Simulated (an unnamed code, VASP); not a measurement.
# One calculation of BaTiO3, two programs

File INCAR:

```
SYSTEM = BaTiO3
PREC = Accurate ; ENCUT = 520
EDIFF = 1E-8 ; ISMEAR = -1
SIGMA = 0.03 ; LREAL = .FALSE.
LASPH = .TRUE. ; NELM = 80
ALGO = Normal ; ISIF = 2
LWAVE = .FALSE. ; LCHARG = .FALSE.
GGA = PS ; LEFG = .TRUE.
NBANDS = 28
```

Contents of KPOINTS:

```
Automatic mesh
0
G
  7 7 7
  0 0 0
```

File POSCAR:

```
BaTiO3
1.0
    3.9998000000      0.0199990000      0.0199990000
    0.0199990000      3.9998000000      0.0199990000
    0.0200900000      0.0200900000      4.0180000000
Ba Ti O
1 1 3
Direct
    0.0000000000      0.0000000000      0.0000000000
    0.5000000000      0.5000000000      0.5000000000
    0.5000000000      0.5000000000      0.0000000000
    0.5000000000      0.0000000000      0.5000000000
    0.0000000000      0.5000000000      0.5000000000
```

Input for the unnamed code:

```yaml
crystal:
  lattice:
    - [3.9998, 0.019999, 0.019999]
    - [0.019999, 3.9998, 0.019999]
    - [0.02009, 0.02009, 4.018]
  atoms:
    - { symbol: Ba, position: [0.0, 0.0, 0.0] }
    - { symbol: Ti, position: [0.5, 0.5, 0.5] }
    - { symbol: O, position: [0.5, 0.5, 0.0] }
    - { symbol: O, position: [0.5, 0.0, 0.5] }
    - { symbol: O, position: [0.0, 0.5, 0.5] }
kpoints:
  mp_grid: { grid: [7, 7, 7] }
scf:
  occupations: { method: fermi_dirac, width: 0.03 }
hamiltonian:
  xc: pbesol
  pseudopotentials: { kind: all_electron, datasets: crystal }
output:
  forces: true
  stress: true
  eigenvalues: true
  efg: { contact_densities: true }
```

Change from the starting cell: equal xy, yz and zx shear strains of +1 %, crystal datasets.

Alike in both runs: task electric field gradients; functional PBEsol; k mesh 7 × 7 × 7; occupations fermi-dirac, width 0.03 eV; no spin polarisation.

|  | VASP | unnamed code |
| --- | --- | --- |
| version | VASP 6.6.1 | unnamed code |
| potentials or method | VASP PAW PBE potentials, release 64 (Ba_sv, Ti_sv, O), cutoff 520 eV | all-electron PAW with datasets made for the crystal, scalar-relativistic |

|  | VASP | unnamed code | unnamed code less VASP |
| --- | --- | --- | --- |
| gap on the k mesh at the Fermi level (eV) | 1.73 | 1.79 | +0.061 |
| pressure (GPa) | -2.8 | -4.6 | -1.79 |
| traceless stress, the component that is largest in VASP (GPa) | -1.23 | -1.19 | +0.038 |
| size of Vzz on the site where it differs most (V/Å²) | 13.4 | 12.5 | -0.89 |

VASP's potentials were made for PBE, not for PBEsol. The unnamed code ran all-electron here, and VASP with PAW potentials.

Spin-orbit coupling is off throughout.

Time and hardware:

- unnamed code: 25 s of wall time on 2 threads of an Intel Xeon Platinum 8488C (Sapphire Rapids), started by `dft run input.yaml --threads 2 --pin off --max-ram 8192MiB --backend cpu --events-out ev --progress --plain --runs-dir out`.

Each time is that of a single run on a shared host, so it is rough. A time includes anything else that the run computed. The unnamed code was a development build. These times show the scale of the cost.
